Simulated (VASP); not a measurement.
# ErTmN2 (P4/mmm) in VASP: single point with r2SCAN

Aim: the single point of ErTmN2 with r2SCAN.

Program: VASP 6.6.1. These are calculated values, not measurements. Logs are shortened: lines on timing, memory, paths and dates and some standing lists are left out, and cuts for length are marked.

**1. The cell of the first run**

Symmetry: P4/mmm, No. 123, tetragonal system. Conventional cell: a = 3.412 Å, b = 3.412 Å, c = 4.825 Å, α = 90.00°, β = 90.00°, γ = 90.00°. Within 3.2 Å of Er (site symmetry 4/mmm) lie 6 N at 2.41 Å. Within 3.2 Å of Tm (site symmetry 4/mmm) lie 6 N at 2.41 Å. Within 3.2 Å of N (site symmetry 4/mmm) lie 4 Er at 2.41 Å and 2 Tm at 2.41 Å. N (site symmetry 4/mmm) has 2 Er at 2.41 Å and 4 Tm at 2.41 Å within 3.2 Å.

**2. Single point, r2SCAN**

Input file POSCAR:

```
ErTmN2
1.0
    2.4125000000      2.4125000000      0.0000000000
   -2.4125000000      2.4125000000      0.0000000000
    0.0000000000      0.0000000000      4.8250000000
Er Tm N
1 1 2
Direct
    0.0000000000      0.0000000000      0.0000000000
    0.5000000000      0.5000000000      0.5000000000
    0.5000000000      0.5000000000      0.0000000000
    0.0000000000      0.0000000000      0.5000000000
```

Input file INCAR.step1:

```
SYSTEM = ErTmN2
PREC = Accurate
ENCUT = 800
ISMEAR = -1
SIGMA = 0.1
LREAL = .False.
LASPH = .True.
NELM = 200
NBANDS = 36
GGA = PE
ALGO = Normal
EDIFF = 1E-5
LWAVE = .True.
LCHARG = .False.
GGA_COMPAT = .False.
LMAXMIX = 6
```

Input file INCAR.step2:

```
SYSTEM = ErTmN2
PREC = Accurate
ENCUT = 800
EDIFF = 1E-6
ISMEAR = -1
SIGMA = 0.1
LREAL = .False.
LASPH = .True.
NELM = 200
ALGO = Normal
ISIF = 2
LWAVE = .False.
LCHARG = .True.
METAGGA = R2SCAN
LMIXTAU = .True.
LELF = .True.
LVHAR = .True.
NBANDS = 36
ISTART = 1
GGA_COMPAT = .False.
LMAXMIX = 6
```

Input file KPOINTS:

```
regular mesh
0
Gamma
  2 2 2
  0 0 0
```

Potentials or basis: VASP PAW PBE potentials, release 64 (Er, Tm, N).

The run is started by

```bash
> cat potpaw_PBE.64/Er/POTCAR potpaw_PBE.64/Tm/POTCAR potpaw_PBE.64/N/POTCAR > POTCAR
> cp INCAR.step1 INCAR
> mpirun -np 1 vasp_std > vasp.out
> cp INCAR.step2 INCAR
> mpirun -np 1 vasp_std > vasp.out
```

OUTCAR:

```text
SYSTEM = ErTmN2
   PREC = Accurate
   ENCUT = 800
   EDIFF = 1E-6
   ISMEAR = -1
   LREAL = .False.
   LASPH = .True.
   NELM = 200
   ISIF = 2
   METAGGA = R2SCAN
   ISTART = 1

 ion  position               nearest neighbor table
   1  0.000  0.000  0.000-   3 2.41   4 2.41   4 2.41   3 2.41   3 2.41   3 2.41   2 3.41   2 3.41
                             2 3.41   2 3.41   2 3.41   2 3.41   2 3.41   2 3.41
   2  0.500  0.500  0.500-   3 2.41   4 2.41   3 2.41   4 2.41   4 2.41   4 2.41   1 3.41   1 3.41
                             1 3.41   1 3.41   1 3.41   1 3.41   1 3.41   1 3.41
   3  0.500  0.500  0.000-   1 2.41   2 2.41   2 2.41   1 2.41   1 2.41   1 2.41
   4  0.000  0.000  0.500-   1 2.41   2 2.41   1 2.41   2 2.41   2 2.41   2 2.41

  LATTYP: Found a simple tetragonal cell.
 ALAT       =     3.4117902192
 C/A-ratio  =     1.4142135624

  Lattice vectors:

 A1 = (   2.4125000000,   2.4125000000,   0.0000000000)
 A2 = (  -2.4125000000,   2.4125000000,   0.0000000000)
 A3 = (   0.0000000000,   0.0000000000,   4.8250000000)

Analysis of symmetry for initial positions (statically):
=====================================================================
 Subroutine PRICEL returns:
 Original cell was already a primitive cell.

 Routine SETGRP: Setting up the symmetry group for a
 simple tetragonal supercell.

 Subroutine GETGRP returns: Found 16 space group operations
 (whereof 16 operations were pure point group operations)
 out of a pool of 16 trial point group operations.

The static configuration has the point symmetry D_4h.

Analysis of symmetry for dynamics (positions and initial velocities):
=====================================================================
 Subroutine PRICEL returns:
 Original cell was already a primitive cell.

 Routine SETGRP: Setting up the symmetry group for a
 simple tetragonal supercell.

 Subroutine GETGRP returns: Found 16 space group operations
 (whereof 16 operations were pure point group operations)
 out of a pool of 16 trial point group operations.

The dynamic configuration has the point symmetry D_4h.

 Subroutine INISYM returns: Found 16 space group operations
 (whereof 16 operations are pure point group operations),
 and found     1 'primitive' translations

----------------------------------------------------------------------------------------

                                     Primitive cell

  volume of cell :      56.1645

  direct lattice vectors                    reciprocal lattice vectors
     2.412500000  2.412500000  0.000000000     0.207253886  0.207253886  0.000000000
    -2.412500000  2.412500000  0.000000000    -0.207253886  0.207253886  0.000000000
     0.000000000  0.000000000  4.825000000     0.000000000  0.000000000  0.207253886

  length of vectors
     3.411790219  3.411790219  4.825000000     0.293101256  0.293101256  0.207253886

  position of ions in fractional coordinates (direct lattice)
     0.000000000  0.000000000  0.000000000
     0.500000000  0.500000000  0.500000000
     0.500000000  0.500000000  0.000000000
     0.000000000  0.000000000  0.500000000

  ion indices of the primitive-cell ions
   primitive index   ion index
                 1           1
                 2           2
                 3           3
                 4           4

----------------------------------------------------------------------------------------

 KPOINTS: regular mesh

Automatic generation of k-mesh.
 Grid dimensions read from file:
 generate k-points for:    2    2    2

 Generating k-lattice:

  Cartesian coordinates                     Fractional coordinates (reciprocal lattice)
     0.103626943  0.103626943  0.000000000     0.500000000  0.000000000  0.000000000
    -0.103626943  0.103626943  0.000000000     0.000000000  0.500000000  0.000000000
     0.000000000  0.000000000  0.103626943     0.000000000  0.000000000  0.500000000

  Length of vectors
     0.146550628  0.146550628  0.103626943

  Shift w.r.t. Gamma in fractional coordinates (k-lattice)
     0.000000000  0.000000000  0.000000000

 Subroutine IBZKPT returns following result:
 ===========================================

 Found      6 irreducible k-points:

 Following reciprocal coordinates:
            Coordinates               Weight
  0.000000  0.000000  0.000000      1.000000
  0.500000  0.000000  0.000000      2.000000
  0.500000  0.500000  0.000000      1.000000
  0.000000  0.000000  0.500000      1.000000
  0.500000  0.000000  0.500000      2.000000
  0.500000  0.500000  0.500000      1.000000
   k-points           NKPTS =      6   k-points in BZ     NKDIM =      6   number of bands    NBANDS=     36
   number of dos      NEDOS =    301   number of ions     NIONS =      4
   total plane-waves  NPLWV =  49152
   dimension x,y,z NGX =    32 NGY =   32 NGZ =   48
   dimension x,y,z NGXF=    64 NGYF=   64 NGZF=   96
   ions per type =               1   1   2
   NGX,Y,Z   is equivalent  to a cutoff of  15.59, 15.59, 16.54 a.u.
   NGXF,Y,Z  is equivalent  to a cutoff of  31.19, 31.19, 33.08 a.u.
 SYSTEM =  ErTmN2
   PREC   = accura    normal or accurate (medium, high low for compatibility)
   ISTART =      1    job   : 0-new  1-cont  2-samecut
   ICHARG =      0    charge: 1-file 2-atom 10-const
   ISPIN  =      1    spin polarized calculation?
   LNONCOLLINEAR =      F non collinear calculations
   LSORBIT =      F    spin-orbit coupling
   LASPH  =      T    aspherical Exc in radial PAW
   ENCUT  =  800.0 eV  58.80 Ry    7.67 a.u.   7.87  7.87 11.13*2*pi/ulx,y,z
   NELM   =    200;   NELMIN=  2; NELMDL=  0     # of ELM steps
   EDIFF  = 0.1E-05   stopping-criterion for ELM
   LREAL  =      F    real-space projection
[... 7 lines left out ...]
   TEBEG  =    0.0;   TEEND  =   0.0 temperature during run
   PSTRESS=    0.0 pullay stress
   NELECT =      55.0000    total number of electrons
   NUPDOWN=      -1.0000    fix difference up-down
   EMIN   =  10.00;   EMAX   =-10.00  energy-range for DOS
   EFERMI =   0.00;   METHOD = LEGACY
   ISMEAR =    -1;   SIGMA  =   0.10  broadening in eV -4-tet -1-fermi 0-gaus
   EFERMI_NEDOS =   21; number of points for ismear=-14 and -15
   IALGO  =     38    algorithm
   IMIX   =      4    mixing-type and parameters
     AMIX     =   0.40;   BMIX     =  1.00
     AMIX_MAG =   1.60;   BMIX_MAG =  1.00
  volume/ion in A,a.u.               =      14.04        94.75
  Fermi-wavevector in a.u.,A,eV,Ry     =   1.625705  3.072137 35.959065  2.642917
  Thomas-Fermi vector in A             =   2.718784
   LORBIT       =      0    0 simple, 1 ext, 2 COOP (PROOUT), +10 PAW based schemes
   METAGGA = R2SCAN    functional components
   LHFCALC =     F    Hartree Fock is set to
   AEXX    =    0.0000 exact exchange contribution
   IVDW    =     0    specifies the selected vdW correction
   LEPSILON=     F    determine dielectric tensor
   LRPA    =     F    only Hartree local field effects (RPA)
 non-spin polarized calculation
  energy-cutoff  :      800.00
  volume of cell :       56.16
 maximum number of plane-waves:      2916
 NGX is ok and might be reduce to    32

 number of electron      55.0000003 magnetization

 Free energy of the ion-electron system (eV)
  ---------------------------------------------------
  ext. energy  EPLUGINS =         0.00000000
  ---------------------------------------------------
  free energy    TOTEN  =       -92.70063616 eV

  energy without entropy =      -92.20759036  energy(sigma->0) =      -92.45411326

 E-fermi :   3.7171     XC(G=0): -12.8057

 val. band max:        3.7064675752   @ k =   0.0000   0.0000   0.5000
 cond. band min:       3.7303337155   @ k =   0.5000   0.5000   0.5000
 fundamental gap:      0.0238661403
 Fermi energy:         3.7170681529

 k-point     1 :       0.0000    0.0000    0.0000
  band No.  band energies     occupation
      1     -47.2147      2.00000
      2     -45.6091      2.00000
      3     -20.1221      2.00000
      4     -19.7748      2.00000
      5     -19.7748      2.00000
      6     -19.1254      2.00000
[... 28 lines left out ...]
     35       7.7073      0.00000
     36       9.7775      0.00000

 k-point     2 :       0.5000    0.0000    0.0000
  band No.  band energies     occupation
      1     -47.1907      2.00000
      2     -45.5836      2.00000
      3     -20.3637      2.00000
      4     -19.8387      2.00000
      5     -19.7989      2.00000
      6     -19.6571      2.00000
[... 28 lines left out ...]
     35      10.0920      0.00000
     36      10.1649      0.00000

 k-point     3 :       0.5000    0.5000    0.0000
  band No.  band energies     occupation
      1     -47.1690      2.00000
      2     -45.5576      2.00000
      3     -20.2369      2.00000
      4     -20.2369      2.00000
      5     -19.7870      2.00000
      6     -19.4371      2.00000
[... 28 lines left out ...]
     35      11.9566      0.00000
     36      11.9577      0.00000

 k-point     4 :       0.0000    0.0000    0.5000
  band No.  band energies     occupation
      1     -47.2132      2.00000
      2     -45.6104      2.00000
      3     -19.9803      2.00000
      4     -19.7362      2.00000
      5     -19.7362      2.00000
      6     -19.4918      2.00000
[... 28 lines left out ...]
     35      10.7044      0.00000
     36      10.7396      0.00000

 k-point     5 :       0.5000    0.0000    0.5000
  band No.  band energies     occupation
      1     -47.1904      2.00000
      2     -45.5832      2.00000
      3     -20.5532      2.00000
      4     -20.3401      2.00000
      5     -19.6550      2.00000
      6     -19.3094      2.00000
[... 28 lines left out ...]
     35      11.2494      0.00000
     36      11.2996      0.00000

 k-point     6 :       0.5000    0.5000    0.5000
  band No.  band energies     occupation
      1     -47.1687      2.00000
      2     -45.5573      2.00000
      3     -20.1451      2.00000
      4     -20.1451      2.00000
      5     -19.8720      2.00000
      6     -19.5397      2.00000
[... 28 lines left out ...]
     35      12.3013      0.00000
     36      12.3438      0.00000

------------------------ aborting loop because EDIFF is reached ----------------------------------------

  FORCE on cell =-STRESS in cart. coord.  units (eV):
  Direction    XX          YY          ZZ          XY          YZ          ZX
  --------------------------------------------------------------------------------------
  -------------------------------------------------------------------------------------
  Total       -2.0712792     -2.0712792     -0.5626578      0.0000000      0.0000000      0.0000000
  in kB      -59.0863633    -59.0863633    -16.0506631      0.0000000      0.0000000      0.0000000
  external PRESSURE =     -44.7411299 kB  Pullay stress =       0.0000000 kB

 VOLUME and BASIS-vectors are now :
 -----------------------------------------------------------------------------
  energy-cutoff  :      800.00
  volume of cell :       56.16
      direct lattice vectors                 reciprocal lattice vectors
     2.412500000  2.412500000  0.000000000     0.207253886  0.207253886  0.000000000
    -2.412500000  2.412500000  0.000000000    -0.207253886  0.207253886  0.000000000
     0.000000000  0.000000000  4.825000000     0.000000000  0.000000000  0.207253886

 POSITION                                       TOTAL-FORCE (eV/Angst)
 -----------------------------------------------------------------------------------
      0.00000      0.00000      0.00000        -0.000000      0.000000      0.000000
      0.00000      2.41250      2.41250         0.000000     -0.000000      0.000000
      0.00000      2.41250      0.00000        -0.000000      0.000000      0.000000
      0.00000      0.00000      2.41250        -0.000000      0.000000      0.000000
 -----------------------------------------------------------------------------------
    total drift:                               -0.000000      0.000000     -0.000000

  FREE ENERGIE OF THE ION-ELECTRON SYSTEM (eV)
  ---------------------------------------------------
  free  energy   TOTEN  =       -92.7006361567 eV

  energy  without entropy=      -92.2075903571  energy(sigma->0) =      -92.45411326
```

Run time: 16 min. Hardware: 1 thread of Intel Xeon 8259CL, shared host; peak memory 0.25 GiB.

Results:

- Free energy: -92.7006 eV
- Pressure: -4.5 GPa
- Band gap on the k mesh: zero (an odd number of electrons rules out a gap without spin polarisation)

Stress tensor (GPa, compression positive):
```
-5.91  0.00  0.00
 0.00 -5.91  0.00
 0.00  0.00 -1.61
```

Caveat: the k points lie up to 0.92 Å⁻¹ apart, too coarse for converged energies and pressures of a metal; the PAW data sets were made with another functional, which shifts forces and pressure a little; spin-orbit coupling is left out, which moves the levels of the heavy elements; an odd number of electrons without spin polarisation forces a metal; a magnetic or distorted state may lie lower; the run has no spin polarisation; semilocal functionals describe open f shells poorly, which spoils levels, moments and volumes. With open d or f shells a metallic result of r2SCAN can be an artefact of self-interaction; +U or a hybrid may open a gap.

The gap in the log of VASP goes by the Fermi energy; the results here count the filled bands.